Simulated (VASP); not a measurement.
Wanted: the native input for a VASP 6.6.1 run.

| Item | Value |
| --- | --- |
| Task | single point |
| Functional | r2SCAN |
| Potentials or basis | VASP PAW PBE potentials, release 64 (Cu) |
| Cutoff | 520 eV |
| k mesh | 22 × 22 × 22 |
| Occupations | gaussian, width 0.15 eV |
| Spin | no spin polarisation |
| Dipole correction | no |
| Further INCAR settings | ALGO = Normal; EDIFF = 1e-06; NBANDS = 12 |

Crystal: Cu.

```
CELL_PARAMETERS angstrom
0.00000 1.86173 1.86173
1.86173 0.00000 1.86173
1.86173 1.86173 0.00000
ATOMIC_POSITIONS crystal
Cu 0.00000 0.00000 0.00000
```

This cell differs from its parent crystal: strain +0.030 along x and y, +0.030 along z.

These files were run (other wordings do the same):

POSCAR

```
Cu
1.0
    0.0000000000      1.8617250000      1.8617250000
    1.8617250000      0.0000000000      1.8617250000
    1.8617250000      1.8617250000      0.0000000000
Cu
1
Direct
    0.0000000000      0.0000000000      0.0000000000
```

INCAR.step1

```
PREC     = Accurate       # precision mode
ENCUT    = 520            # plane-wave cutoff, eV
ISMEAR   = 0              # smearing method
SIGMA    = 0.15           # smearing width, eV
LREAL    = F              # projectors in reciprocal space
LASPH    = T              # aspherical terms in the spheres
NELM     = 60             # most SCF steps
NBANDS   = 12             # bands
GGA      = PE             # functional
ALGO     = Normal         # electronic algorithm
EDIFF    = 1E-4           # SCF threshold, eV
LWAVE    = T              # write WAVECAR
LCHARG   = F              # write CHGCAR
```

INCAR.step2

```
PREC     = Accurate       # precision mode
ENCUT    = 520            # plane-wave cutoff, eV
EDIFF    = 1E-6           # SCF threshold, eV
ISMEAR   = 0              # smearing method
SIGMA    = 0.15           # smearing width, eV
LREAL    = F              # projectors in reciprocal space
LASPH    = T              # aspherical terms in the spheres
NELM     = 60             # most SCF steps
ALGO     = Normal         # electronic algorithm
ISIF     = 2              # what is computed and relaxed
LWAVE    = F              # write WAVECAR
LCHARG   = F              # write CHGCAR
METAGGA  = R2SCAN         # meta-GGA
LMIXTAU  = T            
NBANDS   = 12             # bands
ISTART   = 1
```

KPOINTS

```
Automatic mesh
0
Gamma
  22 22 22
```

Potentials or basis: VASP PAW PBE potentials, release 64 (Cu).

Launch:

```bash
$ cat potpaw_PBE.64/Cu/POTCAR > POTCAR
$ cp INCAR.step1 INCAR
$ mpirun -np 1 vasp_std > vasp.out
$ cp INCAR.step2 INCAR
$ mpirun -np 1 vasp_std > vasp.out
```

Results of the run:

- Pressure: -14.0 GPa
- Band gap on the k mesh: zero (an odd number of electrons rules out a gap without spin polarisation)

Caveat: the cell differs from its parent crystal (strain +0.030 along x and y, +0.030 along z); the cell stands under tension; the PAW data sets were made with another functional, which shifts forces and pressure a little.

It took 3.5 min on 1 thread of Intel Xeon 8259CL, with other jobs on the host, peak memory 0.17 GiB.
